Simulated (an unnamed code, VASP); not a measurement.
## BeNiTe6: VASP beside the unnamed code

```
Be Ni Te
1.0
     3.26388    5.65321    0.00000
    -3.26388    5.65321    0.00000
     0.00000   -3.76880    5.84701
Be Ni Te
1 1 6
Direct
  0.50000 0.50000 0.50000
  0.00000 0.00000 0.00000
  0.23900 0.61900 0.76000
  0.90200 0.23900 0.76000
  0.61900 0.90200 0.76000
  0.76100 0.38100 0.24000
  0.09800 0.76100 0.24000
  0.38100 0.09800 0.24000
```

Alike in both runs: task relaxation of cell and atoms; functional PBE; k mesh 5 × 5 × 5; no spin polarisation.

|  | VASP | unnamed code |
| --- | --- | --- |
| version | VASP 6.6.1 | unnamed code |
| potentials or method | VASP PAW PBE potentials, release 64 (Be, Ni, Te) | PAW plane waves |
| plane-wave cutoff (eV) | 600 | 420 |
| occupations | fermi-dirac, width 0.1 eV | fermi-dirac |
| valence electrons in the cell | 48 | 116 |

|  | VASP | unnamed code | unnamed code less VASP |
| --- | --- | --- | --- |
| gap on the k mesh at the Fermi level, each at its own relaxed structure (eV) | none | none | - |
| relaxed volume (Å³/atom) | 24.56 | 24.58 | +0.012 |
| relaxed length of the cell vector where the two differ most in proportion (Å) | 6.433 | 6.443 | +0.0095 |

A gap of «none» marks a metal or a gap that the smearing closes. VASP's potentials hold 48 valence electrons a cell and the unnamed code's 116, so a difference there can come from the potentials and not from the codes. The unnamed code's warnings: structure snapped to symmetry.

Spin-orbit coupling is off throughout.

Time and hardware:

|  | VASP | unnamed code |
| --- | --- | --- |
| wall time | not given | 190 s |
| run on | 1 core | 1 thread |
| processor | Intel Xeon Platinum 8488C (Sapphire Rapids) | Arm Neoverse V1 |
| launch command | `mpirun -np 1 vasp_std > vasp.out` | `dft run input.yaml --threads 1 --pin off --max-ram 2560MiB --backend cpu --events-out ev --progress --plain --runs-dir out` |

Each time is that of a single run on a host shared with other jobs, which can slow it. The unnamed code's time covers its whole relaxation, of 7 steps. The unnamed code was a development build.
